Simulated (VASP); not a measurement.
# NaSi16C16 (a cell with a defect) in VASP: further runs, part 2 of 2

VASP 6.6.1. Earlier steps stand in the parts before.

## (4) Single point, PBE

File INCAR:

```
ALGO = Normal ; EDIFF = 1E-7
ENCUT = 520 ; GGA = PE
ISIF = 2 ; ISMEAR = -1
LASPH = True ; LCHARG = False
LREAL = Auto ; LWAVE = False
NBANDS = 90 ; NELECT = 134.0
NELM = 80 ; PREC = Accurate
SIGMA = 0.01
```

File KPOINTS:

```
Automatic mesh
0
Gamma
  1 1 1
  0.25 0.25 0.25
```

File POSCAR:

```
NaSi16C16
1.0
    6.1879230300      0.0000000600      0.0000000000
   -3.0939615600      5.3588985100      0.0000000000
    0.0000000000      0.0000000000     10.1287833600
Si C Na
16 16 1
Direct
    0.3458933179      0.1542637872      0.9458616755
    0.1656575004      0.3340150941      0.4365102740
   -0.0049922701     -0.0115311010      0.6818984822
   -0.0012386874      0.0005297731      0.1885081290
    0.3474561649      0.6889856138      0.9454698220
    0.1645676725      0.8335026278      0.4361572208
   -0.0038524688      0.5026249322      0.6818480319
   -0.0009747388      0.5003479717      0.1884944057
    0.8107941964      0.1525264847      0.9454459296
    0.6661145312      0.3351190467      0.4361646254
    0.5000221309     -0.0010519009      0.6807736680
    0.4986419341      0.0006728939      0.1990769205
    0.8349054586      0.6650773369      0.9372835475
    0.6659837341      0.8336425763      0.4361741033
    0.5105390424      0.5040280133      0.6818828831
    0.4987777598      0.5004879202      0.1885247154
    0.3397088487      0.1595977192      0.7485702607
    0.1647603905      0.3346465672      0.2497105437
   -0.0005519188     -0.0004034411      0.4985242374
    0.0004369021     -0.0006814833      0.0006177445
    0.3412892121      0.6764464699      0.7483230444
    0.1622360718      0.8334875128      0.2505588193
   -0.0003104131      0.5001749884      0.4983382328
    0.0008609855      0.4989760480      0.0008062173
    0.8224318320      0.1574763823      0.7483930429
    0.6660300043      0.3372829242      0.2505222898
    0.4997320707      0.0001136372      0.4965132357
    0.5003054875     -0.0003778818      0.0142232285
    0.8351311760      0.6640151784      0.7497362447
    0.6656956116      0.8337453959      0.2504781581
    0.5001258305      0.5003317314      0.4985234475
    0.5007790858      0.4994856620      0.0006969248
    0.1677482224      0.3317623923      0.8429047889
```

Started as:

```sh
$ cat potpaw_PBE.64/Si/POTCAR potpaw_PBE.64/C/POTCAR potpaw_PBE.64/Na_pv/POTCAR > POTCAR
$ mpirun -np 1 vasp_std > vasp.out
```

Wall time 7.6 min (1 thread of Intel Xeon Platinum 8488C (Sapphire Rapids), shared host); peak memory 0.47 GiB.

It converged, with:

* Free energy: -251.8637 eV
* Largest force: 0.215 eV/Å

Forces in eV/Å, atoms in the order of the input:
```
Si  -0.036  0.002 -0.041
Si   0.116 -0.068 -0.004
Si   0.096 -0.025  0.000
Si  -0.089  0.063 -0.006
Si  -0.190  0.062  0.043
Si   0.105 -0.046  0.000
Si   0.047 -0.014 -0.032
Si  -0.089  0.064 -0.014
Si  -0.148  0.113  0.054
Si   0.107 -0.059 -0.008
Si   0.079 -0.043 -0.005
Si  -0.095  0.073 -0.021
Si  -0.073  0.042 -0.004
Si   0.121 -0.060 -0.012
Si   0.082 -0.047 -0.003
Si  -0.091  0.073  0.001
C   -0.007 -0.001 -0.025
C    0.166 -0.100  0.004
C   -0.088  0.049 -0.003
C    0.057 -0.060  0.049
C   -0.149  0.076 -0.011
C    0.171 -0.087 -0.011
C   -0.087  0.029  0.036
C    0.070 -0.037 -0.043
C   -0.118  0.124 -0.014
C    0.155 -0.121  0.002
C   -0.113  0.050  0.009
C    0.111 -0.079 -0.003
C   -0.166  0.087  0.004
C    0.182 -0.112  0.019
C   -0.089  0.033 -0.007
C    0.059 -0.022  0.034
Na  -0.094  0.041  0.010
```

Levels at points of the mesh, in eV from the Fermi level:
```tsv
k point	band 63	band 64	band 65	band 66	band 67	band 68	band 69	band 70	band 71	band 72
(0.25, 0.25, 0.25)	-1.14	-0.88	-0.84	-0.66	-0.32	3.81	3.91	4.15	4.31	4.40
```

Caveat: the k points lie up to 0.59 Å⁻¹ apart; the cell carries a net charge on a neutralising background, which shifts energy and pressure; the cell is charged against a uniform background, so pressure and absolute levels hang on convention.

## (5) Single point, PBE

File INCAR:

```
SYSTEM = NaSi16C16
ALGO = Normal
EDIFF = 1E-6
ENCUT = 520
GGA = PE
ISIF = 2
ISMEAR = -1
LASPH = .True.
LCHARG = .False.
LREAL = Auto
LWAVE = .False.
NBANDS = 90
NELECT = 134.0
NELM = 100
PREC = Accurate
SIGMA = 0.01
```

KPOINTS is that of step 4.

File POSCAR:

```
NaSi16C16
1.0
    6.1879230300      0.0000000600      0.0000000000
   -3.0939615600      5.3588985100      0.0000000000
    0.0000000000      0.0000000000     10.1287833600
Si C Na
16 16 1
Direct
    0.3348282879      0.1650594760      0.9372849297
    0.1659564940      0.3336101601      0.4361815080
    0.0104501675      0.0040597894      0.6819006543
   -0.0011464931      0.0005092465      0.1885578882
    0.3107326262      0.6525755199      0.9454767330
    0.1660920551      0.8351292680      0.4361536665
   -0.0001315673      0.4989450715      0.6807434570
   -0.0013709519      0.5006984169      0.1990883730
    0.8475050707      0.1890285750      0.9454912460
    0.6645344766      0.3334948323      0.4361326374
    0.4960070142      0.0026096725      0.6818505989
    0.4991041862      0.0003517458      0.1884773257
    0.8457624059      0.6542717580      0.9459143966
    0.6656244951      0.8339864903      0.4365372269
    0.4948653537      0.4884697789      0.6818965077
    0.4987989239      0.5005722659      0.1885319226
    0.3350577781      0.1640307198      0.7497336778
    0.1656463156      0.3337383581      0.2504883272
    0.0001340239      0.0003120044      0.4985286802
    0.0006856837     -0.0005055143      0.0007242726
    0.3223044914      0.6574494692      0.7483747782
    0.1660261293      0.8372873608      0.2505057034
   -0.0002872519      0.5001130354      0.4964963531
    0.0002203390      0.4996472680      0.0142318179
    0.8412776709      0.1764881249      0.7483301529
    0.6621805855      0.3334593773      0.2505339397
    0.4997051180      0.0001925713      0.4983332964
    0.5007657171     -0.0010078620      0.0007756114
    0.8396021260      0.6595506414      0.7486050131
    0.6647760508      0.8346448345      0.2497215026
    0.4994736560      0.4995968789      0.4985111065
    0.5003000777      0.4993395499      0.0006210025
   -0.3323501077     -0.1682263582      0.8428060604
```

Potentials or basis: VASP PAW PBE potentials, release 64 (Si, C, Na_pv).

Started as:

```sh
$ cat potpaw_PBE.64/Si/POTCAR potpaw_PBE.64/C/POTCAR potpaw_PBE.64/Na_pv/POTCAR > POTCAR
$ mpirun -np 1 vasp_std > vasp.out
```

OUTCAR:

```text
SYSTEM = NaSi16C16
   EDIFF = 1E-6
   ENCUT = 520
   GGA = PE
   ISIF = 2
   ISMEAR = -1
   LASPH = .True.
   LREAL = Auto
   NELECT = 134.0
   NELM = 100
   PREC = Accurate

 ion  position               nearest neighbor table
   1  0.335  0.165  0.937-  28 1.89  17 1.90  20 1.90  32 1.90   9 3.09   5 3.10  12 3.10  13 3.10
                            13 3.10   5 3.10   9 3.10  15 3.11  11 3.11  16 3.12   3 3.12   4 3.12
   2  0.166  0.334  0.436-  18 1.88  23 1.88  19 1.89  31 1.90   8 3.00   7 3.05  15 3.05   3 3.05
                            16 3.08   4 3.08   6 3.08  10 3.09  14 3.09  14 3.09  10 3.10   6 3.10
[... 781 lines left out ...]
  in kB        3.6268577     -3.4297445     37.1937639     -6.1204453     -0.6198429      0.4144216
  external PRESSURE =      12.4636257 kB  Pullay stress =       0.0000000 kB

 VOLUME and BASIS-vectors are now :
 -----------------------------------------------------------------------------
  energy-cutoff  :      520.00
  volume of cell :      335.88
      direct lattice vectors                 reciprocal lattice vectors
     6.187923030  0.000000060  0.000000000     0.161605112  0.093302757  0.000000000
    -3.093961560  5.358898510  0.000000000    -0.000000002  0.186605511  0.000000000
     0.000000000  0.000000000 10.128783360     0.000000000  0.000000000  0.098728541

 POSITION                                       TOTAL-FORCE (eV/Angst)
 -----------------------------------------------------------------------------------
      1.56120      0.88454      9.49356        -0.077374      0.046017     -0.004496
     -0.00525      1.78778      4.41799         0.119929     -0.057295     -0.012633
      0.05210      0.02176      6.90682         0.088982     -0.050818     -0.005850
      6.17925      0.00273      1.90986        -0.101877      0.072633     -0.003779
     -0.09625      3.49709      9.57653        -0.147330      0.112406      0.046486
     -1.55609      4.47537      4.41771         0.112242     -0.060195     -0.007572
[... 25 lines left out ...]
      1.55088      2.67591      0.00629         0.064445     -0.062040      0.052085
      1.55789      4.45739      8.53660        -0.094215      0.041861      0.025427
 -----------------------------------------------------------------------------------
    total drift:                                0.032648     -0.010209      0.020699

  FREE ENERGIE OF THE ION-ELECTRON SYSTEM (eV)
  ---------------------------------------------------
  free  energy   TOTEN  =      -251.8634215330 eV

  energy  without entropy=     -251.8634215330  energy(sigma->0) =     -251.86342153
```

OSZICAR:

```text
N       E                     dE             d eps       ncg     rms          rms(c)
DAV:   1     0.553436963133E+03    0.55344E+03   -0.61410E+04  1080   0.140E+03
DAV:   2    -0.211251702806E+03   -0.76469E+03   -0.71955E+03  1288   0.274E+02
DAV:   3    -0.276425602023E+03   -0.65174E+02   -0.64222E+02  1252   0.854E+01
DAV:   4    -0.278955866471E+03   -0.25303E+01   -0.25133E+01  1376   0.178E+01
DAV:   5    -0.279043185815E+03   -0.87319E-01   -0.87134E-01  1400   0.325E+00    0.342E+01
DAV:   6    -0.252628720806E+03    0.26414E+02   -0.84556E+01  1248   0.222E+01    0.154E+01
DAV:   7    -0.252013436776E+03    0.61528E+00   -0.80846E+00  1496   0.785E+00    0.664E+00
DAV:   8    -0.251876184455E+03    0.13725E+00   -0.58909E-01  1288   0.218E+00    0.195E+00
DAV:   9    -0.251861456640E+03    0.14728E-01   -0.76599E-02  1352   0.922E-01    0.321E-01
DAV:  10    -0.251863035490E+03   -0.15789E-02   -0.10004E-02  1344   0.318E-01    0.195E-01
DAV:  11    -0.251863360596E+03   -0.32511E-03   -0.10066E-03  1256   0.109E-01    0.748E-02
DAV:  12    -0.251863410317E+03   -0.49720E-04   -0.17378E-04  1400   0.485E-02    0.282E-02
DAV:  13    -0.251863418897E+03   -0.85798E-05   -0.52594E-05  1400   0.266E-02    0.766E-03
DAV:  14    -0.251863420795E+03   -0.18982E-05   -0.51376E-06  1248   0.840E-03    0.388E-03
DAV:  15    -0.251863421533E+03   -0.73818E-06   -0.12725E-06   720   0.380E-03
   1 F= -.25186342E+03 E0= -.25186342E+03  d E =-.154054E-14
```

It took 6.6 min on 1 thread of Intel Xeon Platinum 8488C (Sapphire Rapids), shared host; peak memory 0.46 GiB.

Results:

- Free energy: -251.8634 eV
- Largest force: 0.217 eV/Å

Forces on the atoms (eV/Å):
```
Si  -0.077  0.046 -0.004
Si   0.120 -0.057 -0.013
Si   0.089 -0.051 -0.006
Si  -0.102  0.073 -0.004
Si  -0.147  0.112  0.046
Si   0.112 -0.060 -0.008
Si   0.086 -0.043  0.001
Si  -0.096  0.069 -0.023
Si  -0.200  0.053  0.037
Si   0.109 -0.047  0.002
Si   0.053 -0.011 -0.034
Si  -0.100  0.061 -0.015
Si  -0.039  0.003 -0.048
Si   0.118 -0.064 -0.008
Si   0.102 -0.026 -0.002
Si  -0.100  0.058 -0.011
C   -0.168  0.087  0.006
C    0.188 -0.107  0.021
C   -0.095  0.034 -0.006
C    0.066 -0.023  0.032
C   -0.122  0.126 -0.012
C    0.162 -0.120  0.006
C   -0.115  0.049  0.007
C    0.114 -0.077 -0.001
C   -0.155  0.075 -0.013
C    0.176 -0.084 -0.007
C   -0.092  0.027  0.037
C    0.081 -0.035 -0.036
C   -0.011  0.003 -0.029
C    0.169 -0.097  0.006
C   -0.096  0.047  0.000
C    0.064 -0.062  0.052
Na  -0.094  0.042  0.025
```

Caveat: the k points lie up to 0.59 Å⁻¹ apart; the cell carries a net charge on a neutralising background, which shifts energy and pressure; the cell is charged against a uniform background, so pressure and absolute levels hang on convention.

## (6) Single point, PBE

File INCAR:

```
PREC = Accurate
ENCUT = 520
EDIFF = 1E-6
ISMEAR = -1
SIGMA = 0.01
LREAL = Auto
LASPH = T
NELM = 60
ALGO = Normal
ISIF = 2
LWAVE = F
LCHARG = F
GGA = PE
NELECT = 134.0
NBANDS = 90
```

File KPOINTS:

```
Automatic mesh
0
Gamma
  2 2 2
  0.5 0.5 0.5
```

File POSCAR:

```
NaSi16C16
1.0
    6.1879230300      0.0000000600      0.0000000000
   -3.0939615600      5.3588985100      0.0000000000
    0.0000000000      0.0000000000     10.1287833600
Si C Na
16 16 1
Direct
    0.3458933800      0.1542638200      0.9458616400
    0.1656575000      0.3340150300      0.4365103000
   -0.0049922800     -0.0115311300      0.6818985000
   -0.0012386400      0.0005297500      0.1885081000
    0.3474562200      0.6889855900      0.9454698100
    0.1645676600      0.8335026800      0.4361572100
   -0.0038524600      0.5026248400      0.6818480800
   -0.0009747700      0.5003479700      0.1884944100
    0.8107941400      0.1525265300      0.9454458900
    0.6661145000      0.3351189600      0.4361646100
    0.5000220600     -0.0010519200      0.6807736200
    0.4986418800      0.0006728100      0.1990769100
    0.8349054700      0.6650773200      0.9372835100
    0.6659837500      0.8336425100      0.4361741200
    0.5105390700      0.5040279300      0.6818829300
    0.4987777000      0.5004879200      0.1885246900
    0.3397088300      0.1595977600      0.7485702200
    0.1647604500      0.3346465500      0.2497105900
   -0.0005518800     -0.0004033500      0.4985242700
    0.0004369000     -0.0006814300      0.0006177700
    0.3412891500      0.6764464600      0.7483230200
    0.1622360900      0.8334874500      0.2505587900
   -0.0003103700      0.5001750400      0.4983381900
    0.0008609800      0.4989759600      0.0008062300
    0.8224317400      0.1574763100      0.7483930600
    0.6660300000      0.3372829800      0.2505223200
    0.4997320400      0.0001136200      0.4965132000
    0.5003054700     -0.0003778100      0.0142231800
    0.8351312900      0.6640152500      0.7497362700
    0.6656955500      0.8337453500      0.2504782000
    0.5001258900      0.5003316900      0.4985234200
    0.5007790500      0.4994856900      0.0006969400
    0.1677482000      0.3317623400      0.8429047400
```

Potentials or basis: VASP PAW PBE potentials, release 64 (Si, C, Na_pv).

Started as:

```sh
$ cat potpaw_PBE.64/Si/POTCAR potpaw_PBE.64/C/POTCAR potpaw_PBE.64/Na_pv/POTCAR > POTCAR
$ mpirun -np 1 vasp_std > vasp.out
```

Run time: 13 min. Hardware: 1 thread of Intel Xeon Platinum 8488C (Sapphire Rapids), shared host; peak memory 0.54 GiB.

Results (log left out):

```yaml
Free_energy: -246.1867 eV
Largest_force: 0.242 eV/Å
```

Forces on the atoms (eV/Å):
```
Si  -0.089  0.032  0.055
Si   0.117 -0.069  0.082
Si   0.095 -0.060  0.103
Si  -0.090  0.064  0.110
Si  -0.193  0.001  0.139
Si   0.124 -0.036  0.095
Si   0.013  0.007  0.069
Si  -0.090  0.064  0.098
Si  -0.096  0.146  0.150
Si   0.108 -0.079  0.087
Si   0.085 -0.046  0.138
Si  -0.096  0.073  0.103
Si  -0.075  0.042  0.093
Si   0.104 -0.051  0.085
Si   0.113 -0.029  0.100
Si  -0.091  0.073  0.116
C   -0.071  0.036 -0.095
C    0.168 -0.101 -0.115
C   -0.089  0.050 -0.089
C    0.058 -0.074 -0.058
C   -0.150  0.007 -0.083
C    0.200 -0.070 -0.114
C   -0.085  0.027 -0.051
C    0.059 -0.030 -0.143
C   -0.059  0.158 -0.085
C    0.155 -0.155 -0.102
C   -0.115  0.050 -0.131
C    0.114 -0.080 -0.121
C   -0.165  0.086 -0.132
C    0.153 -0.095 -0.085
C   -0.089  0.033 -0.093
C    0.072 -0.015 -0.073
Na  -0.093  0.040 -0.054
```

Levels at points of the mesh, in eV from the Fermi level:
```csv
k point,band 64,band 65,band 66,band 67,band 68,band 69,band 70,band 71
"(0.25, 0.25, 0.25)",-1.29,-1.24,-1.06,-0.71,3.37,3.46,3.71,3.86
```

Caveat: the k points lie up to 0.59 Å⁻¹ apart; the cell carries a net charge on a neutralising background, which shifts energy and pressure; the cell is charged against a uniform background, so pressure and absolute levels hang on convention.
